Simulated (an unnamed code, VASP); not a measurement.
**Two plane-wave programs on C**

The input INCAR:

```
ALGO = Normal ; EDIFF = 1E-7
ENCUT = 520 ; GGA = CA
ISIF = 2 ; ISMEAR = 0
LASPH = T ; LCHARG = F
LREAL = F ; LWAVE = F
NBANDS = 26 ; NELM = 100
PREC = Accurate ; SIGMA = 0.05
```

KPOINTS

```
k-points
0
Gamma
  12 12 4
```

The input POSCAR:

```
C
1.0
    2.5186290723      0.0000000000      0.0000000000
   -1.2593145361      2.1811967593      0.0000000000
    0.0000000000      0.0000000000      8.0228736867
C
8
Direct
    0.0000000000      0.0000000000      0.0973191510
    0.0000000000      0.0000000000      0.5973191510
    0.0000000000      0.0000000000      0.4026808490
    0.0000000000      0.0000000000      0.9026808490
    0.3333333333      0.6666666667      0.1521368824
    0.6666666667      0.3333333333      0.6521368824
    0.3333333333      0.6666666667      0.3478631176
    0.6666666667      0.3333333333      0.8478631176
```

Input for the unnamed code:

```yaml
crystal:
  lattice:
    - [2.5186290723, 0.0, 0.0]
    - [-1.2593145361, 2.1811967593, 0.0]
    - [0.0, 0.0, 8.0228736867]
  atoms:
    - { symbol: C, position: [0.0, 0.0, 0.097319151] }
    - { symbol: C, position: [0.0, 0.0, 0.597319151] }
    - { symbol: C, position: [0.0, 0.0, 0.402680849] }
    - { symbol: C, position: [0.0, 0.0, 0.902680849] }
    - { symbol: C, position: [0.3333333333, 0.6666666667, 0.1521368824] }
    - { symbol: C, position: [0.6666666667, 0.3333333333, 0.6521368824] }
    - { symbol: C, position: [0.3333333333, 0.6666666667, 0.3478631176] }
    - { symbol: C, position: [0.6666666667, 0.3333333333, 0.8478631176] }
basis:
  ecutwfc: 520.0
kpoints:
  mp_grid: { grid: [12, 12, 4] }
hamiltonian:
  xc: lda
  pseudopotentials: { kind: paw, paw: { folder: soft_1 } }
scf:
  occupations: { method: gaussian, width: 0.05 }
output:
  forces: true
  stress: true
  eigenvalues: true
  write_density: true
  write_potential: true
  elf: true
  volumetric_format: npy
```

Change from the starting cell: mode 21 frozen in at +0.036 Å, strain +e along z and -e/2 along x and y -0.0233.

Alike in both runs: task single point; functional LDA; k mesh 12 × 12 × 4; occupations gaussian, width 0.05 eV; no spin polarisation.

```csv
,VASP,unnamed code
version,VASP 6.6.1,unnamed code
potentials or method,"VASP PAW LDA potentials, release 64 (C), cutoff 520 eV","scalar-relativistic, plane waves, PAW"
valence electrons in the cell,32,32
```

|  | VASP | unnamed code | unnamed code less VASP |
| --- | --- | --- | --- |
| gap on the k mesh at the Fermi level (eV) | 3.18 | 3.19 | +0.015 |
| least direct gap on the mesh (eV) | 4.51 | 4.51 | +0.006 |
| pressure (GPa) | 2.8 | 1.1 | -1.70 |
| traceless stress, the component that is largest in VASP (GPa) | 26.17 | 26.34 | +0.174 |
| rms of the force components (eV/Å) | 1.254 | 1.252 | -0.0015 |

LDA's correlation is that of Perdew and Zunger in VASP and of Perdew and Wang (1992) in the unnamed code. Atom by atom the forces differ by 0.001 eV/Å (rms over components).

Run times:

|  | unnamed code | VASP |
| --- | --- | --- |
| wall time | 5.9 s | not given |
| run on | 2 threads | 1 core |
| processor | Arm Neoverse N1 | Intel Xeon Platinum 8259CL (Skylake/Cascade Lake) |
| launch command | `dft run input.yaml --threads 2 --pin off --max-ram 4096MiB --backend cpu --events-out ev --progress --plain --runs-dir out` | `mpirun -np 1 vasp_std > vasp.out` |

Each run was timed once on a host shared with other jobs, which can slow it. A time includes anything else that the run computed. The unnamed code was a development build. These times show the scale of the cost.
